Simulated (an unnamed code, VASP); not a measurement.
**CsPbAu3 in VASP and in the unnamed code**

File INCAR:

```
SYSTEM = CsPbAu3
PREC = Accurate
ENCUT = 500
EDIFF = 1E-6
ISMEAR = -1
SIGMA = 0.1097
LREAL = .FALSE.
LASPH = .TRUE.
NELM = 120
ALGO = Normal
ISIF = 2
LWAVE = .FALSE.
LCHARG = .FALSE.
GGA = PE
NBANDS = 36
GGA_COMPAT = .FALSE.
```

Contents of KPOINTS:

```
Automatic mesh
0
G
  6 6 6
  0 0 0
```

File POSCAR:

```
CsPbAu3
1.0
    5.4050360000      0.0000000000      0.0000000000
    0.0000000000      5.4050360000      0.0000000000
    0.0000000000      0.0000000000      5.4050360000
Au Pb Cs
3 1 1
Direct
    0.0000000000      0.5000000000      0.5000000000
    0.5000000000      0.0000000000      0.5000000000
    0.5000000000      0.5000000000      0.0000000000
    0.5000000000      0.5000000000      0.5000000000
    0.0000000000      0.0000000000      0.0000000000
```

Input for the unnamed code:

```yaml
crystal:
  lattice:
    - [5.405036, 0.0, 0.0]
    - [0.0, 5.405036, 0.0]
    - [0.0, 0.0, 5.405036]
  atoms:
    - { symbol: Au, position: [0.0, 0.5, 0.5] }
    - { symbol: Au, position: [0.5, 0.0, 0.5] }
    - { symbol: Au, position: [0.5, 0.5, 0.0] }
    - { symbol: Pb, position: [0.5, 0.5, 0.5] }
    - { symbol: Cs, position: [0.0, 0.0, 0.0] }
  symmetry: { tolerance: 0.0003 }
kpoints:
  mp_grid: { grid: [6, 6, 6], shift: [0, 0, 0] }
  band_path:
    path:
      - [0.0, 0.0, 0.0]
      - [0.0, 0.5, 0.0]
      - [0.5, 0.5, 0.0]
      - [0.0, 0.0, 0.0]
      - [0.5, 0.5, 0.5]
      - [0.0, 0.5, 0.0]
      - [0.5, 0.5, 0.5]
      - [0.5, 0.5, 0.0]
    npoints: 8
magnetization:
  spin_polarized: false
scf:
  occupations: { method: fermi_dirac, width: 0.1097 }
  lower_state_search: "off"
  max_iter: 200
hamiltonian:
  pseudopotentials: { kind: paw }
  xc: pbe
basis:
  ecutwfc: 420
  fft_grid_basis: typed
output:
  forces: true
  stress: true
  eigenvalues: true
  bader: true
  populations: true
  elf: true
  write_potential: true
  volumetric_format: npy
  dos:
    e_range: [-12, 8]
    de: 0.05
    projected: { site_lists: { Au: [Au], Cs: [Cs], Pb: [Pb] } }
checkpoint:
  read: saved_state
```

Alike in both runs: task single point; functional PBE; k mesh 6 × 6 × 6; occupations fermi-dirac, width 0.1097 eV; no spin polarisation.

```csv
,VASP,unnamed code
version,VASP 6.6.1,unnamed code
potentials or method,"VASP PAW PBE potentials, release 64 (Au, Pb_d, Cs_sv), cutoff 500 eV",PAW plane waves
valence electrons in the cell,56,80
```

```csv
,VASP,unnamed code,unnamed code less VASP
pressure (GPa),3.1,3.1,0.00
```

The functional is the same, so the differences come from potentials, cutoffs and numerics. VASP's potentials hold 56 valence electrons a cell and the unnamed code's 80, so a difference there can come from the potentials and not from the codes.

Neither program's run includes spin-orbit coupling.
